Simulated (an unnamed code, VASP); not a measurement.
# Al3Cu2: VASP beside the unnamed code

File INCAR:

```
SYSTEM = Al3Cu2
PREC = Accurate
ENCUT = 520
EDIFF = 1E-6
ISMEAR = 0
SIGMA = 0.15
LREAL = .False.
LASPH = .True.
NELM = 100
ALGO = Fast
ISIF = 2
LWAVE = .False.
LCHARG = .False.
NBANDS = 24
```

Contents of KPOINTS:

```
regular mesh
0
Gamma
  12 12 8
  0 0 0
```

POSCAR

```
Al3Cu2
1.0
    4.1029648401      0.0000000000      0.0000000000
   -2.0514824200      3.5532717824      0.0000000000
    0.0000000000      0.0000000000      4.8166428933
Al Cu
3 2
Direct
    0.0000000000      0.0000000000      0.0000000000
    0.3639243918      0.6666666667      0.3508928116
    0.6360756082      0.3333333333      0.6491071884
    0.2825408191      0.6666666667      0.8415870660
    0.7174591809      0.3333333333      0.1584129340
```

Input for the unnamed code:

```yaml
crystal:
  lattice:
    - [4.1029648401, 0.0, 0.0]
    - [-2.05148242, 3.5532717824, 0.0]
    - [0.0, 0.0, 4.8166428933]
  atoms:
    - { symbol: Al, position: [0.0, 0.0, 0.0] }
    - { symbol: Al, position: [0.3639243918, 0.6666666667, 0.3508928116] }
    - { symbol: Al, position: [0.6360756082, 0.3333333333, 0.6491071884] }
    - { symbol: Cu, position: [0.2825408191, 0.6666666667, 0.841587066] }
    - { symbol: Cu, position: [0.7174591809, 0.3333333333, 0.158412934] }
basis:
  ecutwfc: 520.0
kpoints:
  mp_grid: { grid: [12, 12, 8] }
hamiltonian:
  xc: lda
  pseudopotentials: { kind: paw, paw: { folder: soft_1 } }
scf:
  occupations: { method: gaussian, width: 0.15 }
output:
  forces: true
  stress: true
  eigenvalues: true
  write_density: true
  write_potential: true
  elf: true
  volumetric_format: npy
```

Change from the starting cell: mode 4 frozen in at -0.206 Å, strain +e along z and -e/2 along x and y -0.0233.

Alike in both runs: task single point; functional LDA; k mesh 12 × 12 × 8; occupations gaussian, width 0.15 eV; no spin polarisation.

|  | VASP | unnamed code |
| --- | --- | --- |
| version | VASP 6.6.1 | unnamed code |
| potentials or method | VASP PAW LDA potentials, release 64 (Al, Cu) | scalar-relativistic, plane waves, PAW |
| plane-wave cutoff (eV) | 520 | 520 |
| valence electrons in the cell | 31 | 47 |

|  | VASP | unnamed code | unnamed code less VASP |
| --- | --- | --- | --- |
| gap on the k mesh at the Fermi level (eV) | none | none | - |
| pressure (GPa) | 2.9 | 2.3 | -0.65 |
| traceless stress, the component that is largest in VASP (GPa) | -3.28 | -3.25 | +0.034 |
| rms of the force components (eV/Å) | 0.309 | 0.303 | -0.0053 |

The unnamed code warns that its potentials were made for another functional, while VASP's fit it. LDA's correlation is that of Perdew and Zunger in VASP and of Perdew and Wang (1992) in the unnamed code. Atom by atom the forces differ by 0.007 eV/Å (rms over components). A gap of «none» marks a metal or a gap that the smearing closes. VASP's potentials hold 31 valence electrons a cell and the unnamed code's 47, so a difference there can come from the potentials and not from the codes.

How long it took:

- unnamed code: 31 s of wall time on 4 threads of an AMD EPYC 7R43 (Zen 3), started by `dft run input.yaml --threads 4 --pin off --max-ram 8192MiB --backend cpu --events-out ev --progress --plain --runs-dir out`.

Each run was timed once on a host shared with other jobs, which can slow it. A run may also have computed things that aren't shown. The unnamed code was a development build. These times show the scale of the cost.
